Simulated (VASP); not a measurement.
# MoS2 in VASP: single point with PBEsol+D4

Aim: the single point of MoS2 with PBEsol+D4.

Everything below comes from runs of VASP 6.6.1. Logs are shortened: lines on timing, memory, paths and dates and some standing lists are left out, and cuts for length are marked.

### Step 1. The cell of the first run

The cell holds a slab with vacuum, 9 atoms: a = 5.413 Å, b = 5.413 Å, c = 24.360 Å, α = 90.00°, β = 90.00°, γ = 120.00°.

### Step 2. Single point, PBEsol+D4

INCAR

```
SYSTEM = MoS2
ALGO = Normal
DIPOL = 0.5 0.5 0.611
EDIFF = 1E-6
ENCUT = 400
GGA = PS
GGA_COMPAT = .FALSE.
IDIPOL = 3
ISIF = 2
ISMEAR = 0
IVDW = 13
LASPH = .TRUE.
LCHARG = .FALSE.
LDIPOL = .TRUE.
LREAL = .FALSE.
LWAVE = .FALSE.
NBANDS = 49
NELM = 120
NELMDL = -8
PREC = Accurate
SIGMA = 0.04
```

KPOINTS

```
k-points
0
G
  9 9 1
  0 0 0
```

POSCAR

```
MoS2
1.0
    0.0000000285      5.4129511797      0.0000000000
   -4.6877532453     -2.7064755652      0.0000000000
    0.0000000000      0.0000000000     24.3597298717
S Mo
6 3
Direct
    0.8333333333      0.1666666667      0.5432882599
    0.5000000000      0.5000000000      0.5434838299
    0.1666666667      0.8333333333      0.5500458807
    0.8333333333      0.1666666667      0.6753352494
    0.5000000000      0.5000000000      0.6755179068
    0.1666666667      0.8333333333      0.6753861503
    0.1674129628      0.4990959114      0.6116961272
    0.8316829486      0.8325870372      0.6116961272
    0.5009040886      0.1683170514      0.6116961272
```

Potentials or basis: VASP PAW PBE potentials, release 64 (S, Mo_sv).

Launch:

```console
$ cat potpaw_PBE.64/S/POTCAR potpaw_PBE.64/Mo_sv/POTCAR > POTCAR
$ mpirun -np 1 vasp_std > vasp.out
```

OUTCAR:

```text
SYSTEM = MoS2
   EDIFF = 1E-6
   ENCUT = 400
   GGA = PS
   ISIF = 2
   ISMEAR = 0
   IVDW = 13
   LASPH = .TRUE.
   LREAL = .FALSE.
   NELM = 120
   NELMDL = -8
   PREC = Accurate

 ion  position               nearest neighbor table
   1  0.833  0.167  0.543-   9 2.46   7 2.46   8 2.46
   2  0.500  0.500  0.543-   8 2.45   7 2.45   9 2.45
   3  0.167  0.833  0.550-   7 2.35   9 2.35   8 2.35
   4  0.833  0.167  0.675-   9 2.38   7 2.38   8 2.38
   5  0.500  0.500  0.676-   8 2.38   7 2.38   9 2.38
   6  0.167  0.833  0.675-   7 2.38   9 2.38   8 2.38
   7  0.167  0.499  0.612-   3 2.35   5 2.38   4 2.38   6 2.38   2 2.45   1 2.46   8 3.11   9 3.11
                             9 3.12   8 3.12   9 3.14   8 3.14
   8  0.832  0.833  0.612-   3 2.35   5 2.38   4 2.38   6 2.38   2 2.45   1 2.46   7 3.11   9 3.11
                             7 3.12   9 3.12   9 3.14   7 3.14
   9  0.501  0.168  0.612-   3 2.35   5 2.38   4 2.38   6 2.38   2 2.45   1 2.46   8 3.11   7 3.11
                             7 3.12   8 3.12   8 3.14   7 3.14

  LATTYP: Found a hexagonal cell.
 ALAT       =     5.4129511797
 C/A-ratio  =     4.5002677953

  Lattice vectors:

 A1 = (   0.0000000285,   5.4129511797,   0.0000000000)
 A2 = (  -4.6877532453,  -2.7064755652,   0.0000000000)
 A3 = (   0.0000000000,   0.0000000000,  24.3597298717)

Analysis of symmetry for initial positions (statically):
=====================================================================
 Subroutine PRICEL returns:
 Original cell was already a primitive cell.

 Routine SETGRP: Setting up the symmetry group for a
 hexagonal supercell.

 Subroutine GETGRP returns: Found  3 space group operations
 (whereof  1 operations were pure point group operations)
 out of a pool of 24 trial point group operations.

The static configuration has the point symmetry C_1 .
 The point group associated with its full space group is C_3 .

Analysis of symmetry for dynamics (positions and initial velocities):
=====================================================================
 Subroutine PRICEL returns:
 Original cell was already a primitive cell.

 Routine SETGRP: Setting up the symmetry group for a
 hexagonal supercell.

 Subroutine GETGRP returns: Found  3 space group operations
 (whereof  1 operations were pure point group operations)
 out of a pool of 24 trial point group operations.

The dynamic configuration has the point symmetry C_1 .
 The point group associated with its full space group is C_3 .

 Subroutine INISYM returns: Found  3 space group operations
 (whereof  1 operations are pure point group operations),
 and found     1 'primitive' translations

[... 115 lines left out ...]
   IALGO  =     38    algorithm
   IMIX   =      4    mixing-type and parameters
     AMIX     =   0.40;   BMIX     =  1.00
     AMIX_MAG =   1.60;   BMIX_MAG =  1.00
  volume/ion in A,a.u.               =      68.68       463.47
  Fermi-wavevector in a.u.,A,eV,Ry     =   0.821138  1.551725  9.173958  0.674267
  Thomas-Fermi vector in A             =   1.932244
   LORBIT       =      0    0 simple, 1 ext, 2 COOP (PROOUT), +10 PAW based schemes
   GGA     = PS    functional components
   LHFCALC =     F    Hartree Fock is set to
   AEXX    =    0.0000 exact exchange contribution
   IVDW    =    13    specifies the selected vdW correction
   LEPSILON=     F    determine dielectric tensor
   LRPA    =     F    only Hartree local field effects (RPA)
 non-spin polarized calculation
 Gauss-broadening in eV      SIGMA  =   0.04
  energy-cutoff  :      400.00
  volume of cell :      618.12
 maximum number of plane-waves:     11252
   NGX = 17   NGY = 17   NGZ = 79

 dipolmoment           0.000000      0.000000     -0.000014 electrons x Angstroem

 number of electron      78.0000016 magnetization

 dipolmoment           0.000000      0.000000      0.004474 electrons x Angstroem

 Free energy of the ion-electron system (eV)
  ---------------------------------------------------
  ext. energy  EPLUGINS =         0.00000000
  ---------------------------------------------------
  free energy    TOTEN  =       -70.10168545 eV

  energy without entropy =      -70.10168545  energy(sigma->0) =      -70.10168545

 E-fermi :  -2.2845     XC(G=0):  -3.2240

 val. band max:       -2.6117115465   @ k =   0.0000   0.0000   0.0000
 cond. band min:      -0.7368010775   @ k =   0.4444   0.0000   0.0000
 fundamental gap:      1.8749104689
 Fermi energy:        -2.2844558833

 k-point     1 :       0.0000    0.0000    0.0000
  band No.  band energies     occupation
      1     -63.3117      2.00000
      2     -63.2574      2.00000
      3     -63.2574      2.00000
      4     -37.6050      2.00000
      5     -37.5649      2.00000
      6     -37.5365      2.00000
[... 769 lines left out ...]
     48       0.9350      0.00000
     49       1.5523      0.00000

------------------------ aborting loop because EDIFF is reached ----------------------------------------

 vacuum level on the upper side and lower side of the slab       (xc-potential included)         0.002        -0.029

  DFT-D4 for vdW energy calculation

  Edisp (eV):   -1.53663

  FORCE on cell =-STRESS in cart. coord.  units (eV):
  Direction    XX          YY          ZZ          XY          YZ          ZX
  --------------------------------------------------------------------------------------
  -------------------------------------------------------------------------------------
  Total      -1.19630    -1.19630    -3.62376    -0.00000     0.00000     0.00000
  in kB      -3.10084    -3.10084    -9.39289    -0.00000     0.00000     0.00000
  external pressure =       -5.20 kB  Pullay stress =        0.00 kB

 VOLUME and BASIS-vectors are now :
 -----------------------------------------------------------------------------
  energy-cutoff  :      400.00
  volume of cell :      618.12
      direct lattice vectors                 reciprocal lattice vectors
     0.000000029  5.412951180  0.000000000    -0.106660904  0.184742106  0.000000000
    -4.687753245 -2.706475565  0.000000000    -0.213321809  0.000000001  0.000000000
     0.000000000  0.000000000 24.359729872     0.000000000  0.000000000  0.041051358

 POSITION                                       TOTAL-FORCE (eV/Angst)
 -----------------------------------------------------------------------------------
     -0.78129      4.05971     13.23436         0.000000      0.000000      1.449303
     -2.34388      1.35324     13.23912        -0.000000      0.000000      1.357898
     -3.90646     -1.35324     13.39897         0.000000      0.000000     -0.632505
     -0.78129      4.05971     16.45098        -0.000000     -0.000000      0.052284
     -2.34388      1.35324     16.45543         0.000000      0.000000      0.063100
     -3.90646     -1.35324     16.45222         0.000000      0.000000      0.161216
     -2.33964     -0.44459     14.90075         0.363045      0.127736     -0.817099
     -3.90296      2.24848     14.90075        -0.070900     -0.378274     -0.817099
     -0.78903      2.25582     14.90075        -0.292145      0.250538     -0.817099
 -----------------------------------------------------------------------------------
    total drift:                               -0.000000      0.000000      0.000702

  FREE ENERGIE OF THE ION-ELECTRON SYSTEM (eV)
  ---------------------------------------------------
  free  energy   TOTEN  =       -71.6383197459 eV

  energy  without entropy=      -71.6383197459  energy(sigma->0) =      -71.63831975

 vacuum level on the upper side and lower side of the slab         3.290         3.258
```

Run time: 20 min. Hardware: 1 thread of Intel Xeon 8259CL, shared host; peak memory 0.62 GiB.

Results:

| Quantity | Value |
| --- | --- |
| Free energy | -71.6383 eV |
| Largest force | 1.449 eV/Å |
| Band gap on the k mesh | 1.87 eV |
| Dispersion energy per atom | -0.171 eV |

Forces on the atoms (eV/Å):
```
S    0.000  0.000  1.449
S    0.000  0.000  1.358
S    0.000  0.000 -0.633
S    0.000  0.000  0.052
S    0.000  0.000  0.063
S    0.000  0.000  0.161
Mo   0.363  0.128 -0.817
Mo  -0.071 -0.378 -0.817
Mo  -0.292  0.251 -0.817
```

Levels at points of the mesh, in eV from the valence-band top:
```
           k point  band 36  band 37  band 38  band 39  band 40  band 41  band 42  band 43
(0.00, 0.00, 0.00)    -1.35    -0.19     0.00     0.00     1.89     1.89     2.78     2.78
```

Caveat: the PAW data sets were made with another functional, which shifts forces and pressure a little.
